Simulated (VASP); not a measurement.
# HBr (P1) in VASP: further runs, part 2 of 2

VASP 6.6.1. The steps go on from the part before.

### 5 Single point, LDA

Contents of INCAR:

```
SYSTEM = HBr
PREC = Accurate ; ENCUT = 520
EDIFF = 1E-6 ; ISMEAR = -1
SIGMA = 0.02 ; LREAL = .FALSE.
LASPH = .TRUE. ; NELM = 80
ALGO = Normal ; ISIF = 2
LWAVE = .FALSE. ; LCHARG = .FALSE.
NBANDS = 11
```

Contents of KPOINTS:

```
regular mesh
0
G
  7 7 7
  0 0 0
```

Contents of POSCAR:

```
HBr
1.0
    0.0000000000      2.8200000000      3.0315000000
    2.7775000000      0.0000000000      3.0315000000
    2.7775000000      2.8200000000      0.0000000000
H Br
1 1
Direct
    0.2346916885     -0.1487289638     -0.2145001991
    0.2653083715      0.6487289038      1.5478334725
```

Potentials or basis: VASP PAW LDA potentials, release 64 (H, Br).

Run with:

```console
$ cat potpaw_LDA.64/H/POTCAR potpaw_LDA.64/Br/POTCAR > POTCAR
$ mpirun -np 1 vasp_std > vasp.out
```

OUTCAR:

```text
SYSTEM = HBr
   PREC = Accurate
   ENCUT = 520
   EDIFF = 1E-6
   ISMEAR = -1
   LREAL = .FALSE.
   LASPH = .TRUE.
   NELM = 80
   ISIF = 2

 ion  position               nearest neighbor table
   1  0.235  0.851  0.785-   2 1.45
   2  0.265  0.649  0.548-   1 1.45

  LATTYP: Found a face centered orthorhombic cell.
 ALAT       =     5.5550000000
 B/A-ratio  =     1.0153015302
 C/A-ratio  =     1.0914491449

  Lattice vectors:

 A1 = (   0.0000000000,   2.8200000000,   3.0315000000)
 A2 = (   2.7775000000,   0.0000000000,   3.0315000000)
 A3 = (   2.7775000000,   2.8200000000,   0.0000000000)

Analysis of symmetry for initial positions (statically):
=====================================================================
 Subroutine PRICEL returns:
 Original cell was already a primitive cell.

 Routine SETGRP: Setting up the symmetry group for a
 face centered orthorhombic supercell.

 Subroutine GETGRP returns: Found  1 space group operations
 (whereof  1 operations were pure point group operations)
 out of a pool of  8 trial point group operations.

The static configuration has the point symmetry C_1 .

Analysis of symmetry for dynamics (positions and initial velocities):
=====================================================================
 Subroutine PRICEL returns:
 Original cell was already a primitive cell.

 Routine SETGRP: Setting up the symmetry group for a
 face centered orthorhombic supercell.

 Subroutine GETGRP returns: Found  1 space group operations
 (whereof  1 operations were pure point group operations)
 out of a pool of  8 trial point group operations.

The dynamic configuration has the point symmetry C_1 .

 Subroutine INISYM returns: Found  1 space group operations
 (whereof  1 operations are pure point group operations),
 and found     1 'primitive' translations

----------------------------------------------------------------------------------------

                                     Primitive cell

  volume of cell :      47.4888

  direct lattice vectors                    reciprocal lattice vectors
     0.000000000  2.820000000  3.031500000    -0.180018002  0.177304965  0.164934851
     2.777500000  0.000000000  3.031500000     0.180018002 -0.177304965  0.164934851
     2.777500000  2.820000000  0.000000000     0.180018002  0.177304965 -0.164934851

  length of vectors
     4.140337215  4.111508057  3.958144294     0.301740015  0.301740015  0.301740015

  position of ions in fractional coordinates (direct lattice)
     0.234691688  0.851271036  0.785499801
     0.265308371  0.648728904  0.547833473

  ion indices of the primitive-cell ions
   primitive index   ion index
                 1           1
                 2           2

----------------------------------------------------------------------------------------

 KPOINTS: regular mesh

Automatic generation of k-mesh.
 Grid dimensions read from file:
 generate k-points for:    7    7    7

 Generating k-lattice:

  Cartesian coordinates                     Fractional coordinates (reciprocal lattice)
    -0.025716857  0.025329281  0.023562122     0.142857143  0.000000000  0.000000000
     0.025716857 -0.025329281  0.023562122     0.000000000  0.142857143  0.000000000
     0.025716857  0.025329281 -0.023562122     0.000000000  0.000000000  0.142857143

  Length of vectors
     0.043105716  0.043105716  0.043105716

  Shift w.r.t. Gamma in fractional coordinates (k-lattice)
     0.000000000  0.000000000  0.000000000

 Subroutine IBZKPT returns following result:
 ===========================================

 Found    172 irreducible k-points:

 Following reciprocal coordinates:
            Coordinates               Weight
  0.000000  0.000000  0.000000      1.000000
  0.142857 -0.000000 -0.000000      2.000000
 -0.142857 -0.142857 -0.142857      2.000000
 -0.000000  0.000000  0.142857      2.000000
  0.000000  0.142857  0.000000      2.000000
  0.285714 -0.000000  0.000000      2.000000
[... 16 lines left out ...]
 -0.428571  0.142857  0.000000      2.000000
  0.428571  0.428571 -0.428571      2.000000
 [... further k-points ...]
   k-points           NKPTS =    172   k-points in BZ     NKDIM =    172   number of bands    NBANDS=     11
   number of dos      NEDOS =    301   number of ions     NIONS =      2
   total plane-waves  NPLWV =  30720
   dimension x,y,z NGX =    32 NGY =   32 NGZ =   30
   dimension x,y,z NGXF=    64 NGYF=   64 NGZF=   60
   ions per type =               1   1
   NGX,Y,Z   is equivalent  to a cutoff of  12.85, 12.94, 12.60 a.u.
   NGXF,Y,Z  is equivalent  to a cutoff of  25.70, 25.88, 25.20 a.u.
 SYSTEM =  HBr
   PREC   = accura    normal or accurate (medium, high low for compatibility)
   ISTART =      0    job   : 0-new  1-cont  2-samecut
   ICHARG =      2    charge: 1-file 2-atom 10-const
   ISPIN  =      1    spin polarized calculation?
   LNONCOLLINEAR =      F non collinear calculations
   LSORBIT =      F    spin-orbit coupling
   LASPH  =      T    aspherical Exc in radial PAW
   ENCUT  =  520.0 eV  38.22 Ry    6.18 a.u.   7.70  7.64  7.36*2*pi/ulx,y,z
   NELM   =     80;   NELMIN=  2; NELMDL= -5     # of ELM steps
   EDIFF  = 0.1E-05   stopping-criterion for ELM
   LREAL  =      F    real-space projection
   EDIFFG = 0.1E-04   stopping-criterion for IOM
   NSW    =      0    number of steps for IOM
   IBRION =     -1    ionic relax: 0-MD 1-quasi-New 2-CG
   NFREE  =      0    steps in history (QN), initial steepest desc. (CG)
   ISIF   =      2    stress and relaxation
   ISYM   =      2    0-nonsym 1-usesym 2-fastsym
   POTIM  = 0.5000    time-step for ionic-motion
   TEBEG  =    0.0;   TEEND  =   0.0 temperature during run
   PSTRESS=    0.0 pullay stress
   NELECT =       8.0000    total number of electrons
   NUPDOWN=      -1.0000    fix difference up-down
   EMIN   =  10.00;   EMAX   =-10.00  energy-range for DOS
   EFERMI =   0.00;   METHOD = LEGACY
   ISMEAR =    -1;   SIGMA  =   0.02  broadening in eV -4-tet -1-fermi 0-gaus
   EFERMI_NEDOS =   21; number of points for ismear=-14 and -15
   IALGO  =     38    algorithm
   IMIX   =      4    mixing-type and parameters
     AMIX     =   0.40;   BMIX     =  1.00
     AMIX_MAG =   1.60;   BMIX_MAG =  1.00
  volume/ion in A,a.u.               =      23.74       160.23
  Fermi-wavevector in a.u.,A,eV,Ry     =   0.904152  1.708599 11.122628  0.817490
  Thomas-Fermi vector in A             =   2.027564
   LORBIT       =      0    0 simple, 1 ext, 2 COOP (PROOUT), +10 PAW based schemes
   GGA     = CA    functional components
   LHFCALC =     F    Hartree Fock is set to
   AEXX    =    0.0000 exact exchange contribution
   IVDW    =     0    specifies the selected vdW correction
   LEPSILON=     F    determine dielectric tensor
   LRPA    =     F    only Hartree local field effects (RPA)
 non-spin polarized calculation
  energy-cutoff  :      520.00
  volume of cell :       47.49
 maximum number of plane-waves:      1299
   NGX = 15   NGY = 15   NGZ = 15

 number of electron       8.0000000 magnetization

 Free energy of the ion-electron system (eV)
  ---------------------------------------------------
  ext. energy  EPLUGINS =         0.00000000
  ---------------------------------------------------
  free energy    TOTEN  =        -5.88102102 eV

  energy without entropy =       -5.88102102  energy(sigma->0) =       -5.88102102

 E-fermi :  -1.6466     XC(G=0):  -7.5932

 val. band max:       -2.0305530836   @ k =   0.0000   0.0000   0.0000
 cond. band min:       1.4533777047   @ k =   0.0000   0.0000   0.0000
 fundamental gap:      3.4839307883
 Fermi energy:        -1.6465682793

 k-point     1 :       0.0000    0.0000    0.0000
  band No.  band energies     occupation
      1     -16.2364      2.00000
      2      -5.4773      2.00000
      3      -2.0952      2.00000
      4      -2.0306      2.00000
      5       1.4534      0.00000
      6       5.4260      0.00000
      7       8.2333      0.00000
      8       9.3496      0.00000
      9      10.5153      0.00000
     10      11.2440      0.00000
     11      11.7080      0.00000
[... 309 lines left out ...]
 k-point    24 :       0.4286    0.4286   -0.4286
  band No.  band energies     occupation
      1     -15.8204      2.00000
      2      -7.3532      2.00000
      3      -2.8339      2.00000
      4      -2.3467      2.00000
      5       4.2095      0.00000
      6       6.5544      0.00000
      7       7.6684      0.00000
      8       8.4601      0.00000
      9      10.5566      0.00000
     10      12.6655      0.00000
     11      12.9507      0.00000

 [... further k-points ...]
[... 5 lines left out ...]
  --------------------------------------------------------------------------------------
  -------------------------------------------------------------------------------------
  Total       -0.4155809     -0.3079809     -0.3048231     -0.2424135     -0.1281456     -0.1583195
  in kB      -14.0208840    -10.3906707    -10.2841335     -8.1785554     -4.3233800     -5.3413902
  external PRESSURE =     -11.5652294 kB  Pullay stress =       0.0000000 kB

 VOLUME and BASIS-vectors are now :
 -----------------------------------------------------------------------------
  energy-cutoff  :      520.00
  volume of cell :       47.49
      direct lattice vectors                 reciprocal lattice vectors
     0.000000000  2.820000000  3.031500000    -0.180018002  0.177304965  0.164934851
     2.777500000  0.000000000  3.031500000     0.180018002 -0.177304965  0.164934851
     2.777500000  2.820000000  0.000000000     0.180018002  0.177304965 -0.164934851

 POSITION                                       TOTAL-FORCE (eV/Angst)
 -----------------------------------------------------------------------------------
      4.54613      2.87694      3.29210        -0.039970     -0.058680     -0.007993
      3.32345      2.29306      2.77090         0.039970      0.058680      0.007993
 -----------------------------------------------------------------------------------
    total drift:                               -0.000042     -0.000059      0.000068

  FREE ENERGIE OF THE ION-ELECTRON SYSTEM (eV)
  ---------------------------------------------------
  free  energy   TOTEN  =        -5.8810210223 eV

  energy  without entropy=       -5.8810210223  energy(sigma->0) =       -5.88102102
```

Wall time 2 min (1 thread of Intel Xeon 8259CL, shared host); peak memory 0.22 GiB.

Results:

```
Free energy            : -5.8810 eV
Pressure               : -1.2 GPa
Largest force          : 0.071 eV/Å
Band gap on the k mesh : 3.48 eV, direct
```

Forces in eV/Å, atoms in the order of the input:
```
H   -0.040 -0.059 -0.008
Br   0.040  0.059  0.008
```

Levels at points of the mesh, in eV from the valence-band top:
```tsv
k point	band 1	band 2	band 3	band 4	band 5	band 6	band 7	band 8
(0.00, 0.00, 0.00)	-14.21	-3.45	-0.06	0.00	3.48	7.46	10.26	11.38
```
